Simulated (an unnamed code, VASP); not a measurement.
**Al in VASP and in the unnamed code**

```
CELL_PARAMETERS angstrom
-3.98273 3.98273 0.00000
-3.98273 0.00000 3.98273
0.00000 3.98273 3.98273
ATOMIC_POSITIONS crystal
Al 0.00418 0.99582 0.00418
Al 0.50000 0.00000 0.00000
Al 0.00000 0.50000 0.00000
Al 0.00000 0.00000 0.50000
Al 0.50000 0.50000 0.00000
Al 0.50000 0.00000 0.50000
Al 0.00000 0.50000 0.50000
Al 0.50000 0.50000 0.50000
```

Alike in both runs: task single point; functional RPBE; dispersion D3(BJ); k mesh 14 × 14 × 14; occupations gaussian, width 0.15 eV; no spin polarisation.

|  | VASP | unnamed code |
| --- | --- | --- |
| version | VASP 6.6.1 | unnamed code |
| potentials or method | VASP PAW PBE potentials, release 64 (Al) | scalar-relativistic, plane waves, PAW |
| plane-wave cutoff (eV) | 500 | 550 |
| valence electrons in the cell | 24 | 24 |

The unnamed code gave:

| Item | Value |
| --- | --- |
| gap on the k mesh at the Fermi level (eV) | none |
| pressure (GPa) | -16.2 |
| rms of the force components (eV/Å) | 0.054 |

What did VASP give for the same quantities?

gap on the k mesh at the Fermi level (eV): none; pressure (GPa): -16.5; rms of the force components (eV/Å): 0.053.

VASP's potentials were made for PBE, not for RPBE. Atom by atom the forces differ by 0.000 eV/Å (rms over components). A gap of «none» marks a metal or a gap that the smearing closes.

Cost of the runs:

- unnamed code: 16 s of wall time on 1 thread of an AMD EPYC 9R45 (Zen 5), started by `dft run input.yaml --threads 1 --pin off --max-ram 2560MiB --backend cpu --events-out ev --progress --plain --runs-dir out`.

Each time is that of a single run on a shared host, so it is rough. A run may also have computed things that aren't shown. The unnamed code was a development build. These times show the scale of the cost.
